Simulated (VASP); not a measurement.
# Ca (P6/mmm) in VASP: relaxation of cell and atoms with PBE

Aim: the relaxation of cell and atoms of Ca with PBE.

Program: VASP 6.6.1. These are calculated values, not measurements. Logs are shortened: lines on timing, memory, paths and dates and some standing lists are left out, and cuts for length are marked.

## Step 1: The cell of the first run

It takes space group P6/mmm (No. 191, hexagonal). The conventional cell has a = 6.075 Å, b = 6.075 Å, c = 3.591 Å, α = 90.00°, β = 90.00°, γ = 120.00°. Within 4.7 Å of Ca (site symmetry 6/mmm) lie 14 Ca at 3.59 to 3.94 Å. Within 4.6 Å of Ca (site symmetry -6m2) lie 11 Ca at 3.51 to 3.94 Å.

This isn't the form of Ca at room conditions, which is fcc.

## Step 2: Relaxation of cell and atoms, PBE, target pressure 2.2 GPa, at which the enthalpy is minimised

INCAR

```
SYSTEM = Ca
PREC = Accurate
ENCUT = 600
EDIFF = 1E-6
ISMEAR = -1
SIGMA = 0.08
LREAL = .FALSE.
LASPH = .TRUE.
NELM = 100
ALGO = Normal
ISIF = 3
LWAVE = .FALSE.
LCHARG = .FALSE.
GGA = PE
IBRION = 2
NSW = 32
EDIFFG = -0.005
PSTRESS = 22.0
```

KPOINTS

```
Automatic mesh
0
G
  6 6 9
  0 0 0
```

POSCAR

```
Ca
1.0
    6.0746979975      0.0000000000      0.0000000000
   -3.0373489987      5.2608427861      0.0000000000
    0.0000000000      0.0000000000      3.5914739857
Ca
3
Direct
    0.0000000000      0.0000000000      0.0000000000
    0.3333333333      0.6666666667      0.5000000000
    0.6666666667      0.3333333333      0.5000000000
```

Potentials or basis: VASP PAW PBE potentials, release 64 (Ca_sv).

Launch:

```console
> cat potpaw_PBE.64/Ca_sv/POTCAR > POTCAR
> mpirun -np 1 vasp_std > vasp.out
```

OUTCAR:

```text
SYSTEM = Ca
   PREC = Accurate
   ENCUT = 600
   EDIFF = 1E-6
   ISMEAR = -1
   LREAL = .FALSE.
   LASPH = .TRUE.
   NELM = 100
   ISIF = 3
   GGA = PE
   IBRION = 2
   NSW = 32
   EDIFFG = -0.005
   PSTRESS = 22.0

 ion  position               nearest neighbor table
   1  0.000  0.000  0.000-
   2  0.333  0.667  0.500-
   3  0.667  0.333  0.500-

  LATTYP: Found a hexagonal cell.
 ALAT       =     6.0746979975
 C/A-ratio  =     0.5912185243

  Lattice vectors:

 A1 = (   6.0746979975,   0.0000000000,   0.0000000000)
 A2 = (  -3.0373489987,   5.2608427861,   0.0000000000)
 A3 = (   0.0000000000,   0.0000000000,   3.5914739857)

Analysis of symmetry for initial positions (statically):
=====================================================================
 Subroutine PRICEL returns:
 Original cell was already a primitive cell.

 Routine SETGRP: Setting up the symmetry group for a
 hexagonal supercell.

 Subroutine GETGRP returns: Found 24 space group operations
 (whereof 24 operations were pure point group operations)
 out of a pool of 24 trial point group operations.

The static configuration has the point symmetry D_6h.

Analysis of symmetry for dynamics (positions and initial velocities):
=====================================================================
 Subroutine PRICEL returns:
 Original cell was already a primitive cell.

 Routine SETGRP: Setting up the symmetry group for a
 hexagonal supercell.

 Subroutine GETGRP returns: Found 24 space group operations
 (whereof 24 operations were pure point group operations)
 out of a pool of 24 trial point group operations.

The dynamic configuration has the point symmetry D_6h.

 Subroutine INISYM returns: Found 24 space group operations
 (whereof 24 operations are pure point group operations),
 and found     1 'primitive' translations

----------------------------------------------------------------------------------------

                                     Primitive cell

  volume of cell :     114.7764

  direct lattice vectors                    reciprocal lattice vectors
     6.074697998  0.000000000  0.000000000     0.164617237  0.095041806  0.000000000
    -3.037348999  5.260842786  0.000000000     0.000000000  0.190083612  0.000000000
     0.000000000  0.000000000  3.591473986     0.000000000  0.000000000  0.278437211

  length of vectors
     6.074697998  6.074697997  3.591473986     0.190083612  0.190083612  0.278437211

  position of ions in fractional coordinates (direct lattice)
     0.000000000  0.000000000  0.000000000
     0.333333333  0.666666667  0.500000000
     0.666666667  0.333333333  0.500000000

  ion indices of the primitive-cell ions
   primitive index   ion index
                 1           1
                 2           2
                 3           3

----------------------------------------------------------------------------------------

 KPOINTS: Automatic mesh

Automatic generation of k-mesh.
 Grid dimensions read from file:
 generate k-points for:    6    6    9

 Generating k-lattice:

  Cartesian coordinates                     Fractional coordinates (reciprocal lattice)
     0.027436206  0.015840301  0.000000000     0.166666667  0.000000000  0.000000000
     0.000000000  0.031680602  0.000000000     0.000000000  0.166666667  0.000000000
     0.000000000  0.000000000  0.030937468     0.000000000  0.000000000  0.111111111
[... 57 lines left out ...]
   EDIFF  = 0.1E-05   stopping-criterion for ELM
   LREAL  =      F    real-space projection
   EDIFFG = -.5E-02   stopping-criterion for IOM
   NSW    =     32    number of steps for IOM
   IBRION =      2    ionic relax: 0-MD 1-quasi-New 2-CG
   NFREE  =      1    steps in history (QN), initial steepest desc. (CG)
   ISIF   =      3    stress and relaxation
   ISYM   =      2    0-nonsym 1-usesym 2-fastsym
   POTIM  = 0.5000    time-step for ionic-motion
   TEBEG  =    0.0;   TEEND  =   0.0 temperature during run
   PSTRESS=   22.0 pullay stress
   NELECT =      30.0000    total number of electrons
   NUPDOWN=      -1.0000    fix difference up-down
   EMIN   =  10.00;   EMAX   =-10.00  energy-range for DOS
   EFERMI =   0.00;   METHOD = LEGACY
   ISMEAR =    -1;   SIGMA  =   0.08  broadening in eV -4-tet -1-fermi 0-gaus
   EFERMI_NEDOS =   21; number of points for ismear=-14 and -15
   IALGO  =     38    algorithm
   IMIX   =      4    mixing-type and parameters
     AMIX     =   0.40;   BMIX     =  1.00
     AMIX_MAG =   1.60;   BMIX_MAG =  1.00
  volume/ion in A,a.u.               =      38.26       258.18
  Fermi-wavevector in a.u.,A,eV,Ry     =   1.046721  1.978016 14.906886  1.095625
  Thomas-Fermi vector in A             =   2.181571
   LORBIT       =      0    0 simple, 1 ext, 2 COOP (PROOUT), +10 PAW based schemes
   GGA     = PE    functional components
   LHFCALC =     F    Hartree Fock is set to
   AEXX    =    0.0000 exact exchange contribution
   IVDW    =     0    specifies the selected vdW correction
   LEPSILON=     F    determine dielectric tensor
   LRPA    =     F    only Hartree local field effects (RPA)
 conjugate gradient relaxation of ions
 non-spin polarized calculation
  energy-cutoff  :      600.00
  volume of cell :      114.78
 maximum number of plane-waves:      3854
 NGX is ok and might be reduce to    50

--------------------------------------- Ionic step        1  -------------------------------------------

 number of electron      29.9999999 magnetization

 Free energy of the ion-electron system (eV)
  ---------------------------------------------------
  ext. energy  EPLUGINS =         0.00000000
  ---------------------------------------------------
  free energy    TOTEN  =        -5.59030304 eV

  energy without entropy =       -5.48311082  energy(sigma->0) =       -5.53670693

------------------------ aborting loop because EDIFF is reached ----------------------------------------

  FORCE on cell =-STRESS in cart. coord.  units (eV):
  Direction    XX          YY          ZZ          XY          YZ          ZX
  --------------------------------------------------------------------------------------
  -------------------------------------------------------------------------------------
  Total        1.6075211      1.6075211      1.5961882      0.0000000      0.0000000     -0.0000000
  in kB       22.4395699     22.4395699     22.2813722      0.0000000      0.0000000     -0.0000000
  external PRESSURE =       0.3868374 kB  Pullay stress =      22.0000000 kB

 VOLUME and BASIS-vectors are now :
 -----------------------------------------------------------------------------
  energy-cutoff  :      600.00
  volume of cell :      114.78
      direct lattice vectors                 reciprocal lattice vectors
     6.074697998  0.000000000  0.000000000     0.164617237  0.095041806  0.000000000
    -3.037348999  5.260842786  0.000000000     0.000000000  0.190083612  0.000000000
     0.000000000  0.000000000  3.591473986     0.000000000  0.000000000  0.278437211

 POSITION                                       TOTAL-FORCE (eV/Angst)
 -----------------------------------------------------------------------------------
      0.00000      0.00000      0.00000         0.000000      0.000000      0.000000
     -0.00000      3.50723      1.79574        -0.000000      0.000000      0.000000
      3.03735      1.75361      1.79574        -0.000000      0.000000      0.000000
 -----------------------------------------------------------------------------------
    total drift:                                0.000000     -0.000000      0.000000

  FREE ENERGIE OF THE ION-ELECTRON SYSTEM (eV)
  ---------------------------------------------------
  free  energy   TOTEN  =        -5.5903030402 eV

  energy  without entropy=       -5.4831108156  energy(sigma->0) =       -5.53670693

  enthalpy is  TOTEN    =        -4.0142717377 eV   P V=        1.5760313025

--------------------------------------- Ionic step        2  -------------------------------------------

 number of electron      29.9999999 magnetization

 Free energy of the ion-electron system (eV)
  ---------------------------------------------------
  ext. energy  EPLUGINS =         0.00000000
  ---------------------------------------------------
  free energy    TOTEN  =        -5.59243932 eV

  energy without entropy =       -5.48533906  energy(sigma->0) =       -5.53888919

 E-fermi :   2.3935     XC(G=0):  -8.0384

 val. band max:        2.3881634594   @ k =   0.3333  -0.0000   0.1111
 cond. band min:       2.3945174254   @ k =   0.5000  -0.0000   0.3333
 fundamental gap:      0.0063539660
 Fermi energy:         2.3935391421

 k-point     1 :       0.0000    0.0000    0.0000
  band No.  band energies     occupation
      1     -39.4701      2.00000
      2     -39.4414      2.00000
      3     -39.3870      2.00000
      4     -20.5431      2.00000
      5     -20.5431      2.00000
      6     -20.4375      2.00000
[... 505 lines left out ...]
      6     -20.5075      2.00000
[... 11 lines left out ...]
     18       3.1543      0.00015
     19       3.8366      0.00000

 [... further k-points ...]

------------------------ aborting loop because EDIFF is reached ----------------------------------------

  FORCE on cell =-STRESS in cart. coord.  units (eV):
  Direction    XX          YY          ZZ          XY          YZ          ZX
  --------------------------------------------------------------------------------------
  -------------------------------------------------------------------------------------
  Total        1.5896205      1.5896205      1.5849887      0.0000000      0.0000000      0.0000000
  in kB       22.1600546     22.1600546     22.0954849      0.0000000      0.0000000      0.0000000
  external PRESSURE =       0.1385314 kB  Pullay stress =      22.0000000 kB

 VOLUME and BASIS-vectors are now :
 -----------------------------------------------------------------------------
  energy-cutoff  :      600.00
  volume of cell :      114.93
      direct lattice vectors                 reciprocal lattice vectors
     6.077774128  0.000000000 -0.000000000     0.164533920  0.094993703  0.000000000
    -3.038887064  5.263506793  0.000000000    -0.000000000  0.189987406 -0.000000000
    -0.000000000  0.000000000  3.592638128     0.000000000 -0.000000000  0.278346987

 POSITION                                       TOTAL-FORCE (eV/Angst)
 -----------------------------------------------------------------------------------
      0.00000      0.00000     -0.00000        -0.000000     -0.000000     -0.000000
     -0.00000      3.50900      1.79632         0.000000     -0.000000      0.000000
      3.03889      1.75450      1.79632        -0.000000      0.000000     -0.000000
 -----------------------------------------------------------------------------------
    total drift:                                0.000000     -0.000000      0.000000

  FREE ENERGIE OF THE ION-ELECTRON SYSTEM (eV)
  ---------------------------------------------------
  free  energy   TOTEN  =        -5.5924393229 eV

  energy  without entropy=       -5.4853390590  energy(sigma->0) =       -5.53888919

  enthalpy is  TOTEN    =        -4.0143000886 eV   P V=        1.5781392342

 reached required accuracy - stopping structural energy minimisation
```

Wall time 65 s (1 thread of Intel Xeon 6975P-C (Granite Rapids), shared host); peak memory 0.3 GiB.

What came out:

| Item | Value |
| --- | --- |
| Free energy | -5.5924 eV |
| Relaxed volume | 38.31 Å³/atom |
| Relaxed cell | a = 6.078 Å, b = 6.078 Å, c = 3.593 Å, α = 90.00°, β = 90.00°, γ = 120.00° |
| Space group after relaxing (to 0.1 Å) | P6/mmm (No. 191) |
| Energy change on relaxing (the run minimises the enthalpy) | -0.7 meV/atom |
| Ionic steps | 2 |
| Pressure after relaxing | 2.2 GPa |
| Band gap on the k mesh | zero (bands 15 and 16 overlap by 0.20 eV) |

Step by step:
```tsv
step	energy change (eV)	largest force (eV/Å)	pressure (GPa)	volume (Å³)
1	0.0000	0.0000	2.24	114.78
2	-0.0021	0.0000	2.21	114.93
```

Final structure:
```yaml
crystal:
  lattice:
    - [6.07777, 0.00000, 0.00000]
    - [-3.03889, 5.26351, 0.00000]
    - [0.00000, 0.00000, 3.59264]
  atoms:
    - { symbol: Ca, position: [0.00000, 0.00000, 0.00000] }
    - { symbol: Ca, position: [0.33333, 0.66667, 0.50000] }
    - { symbol: Ca, position: [0.66667, 0.33333, 0.50000] }
```

Caveat: the cell is relaxed towards a set pressure, so the run minimises the enthalpy, not the energy.
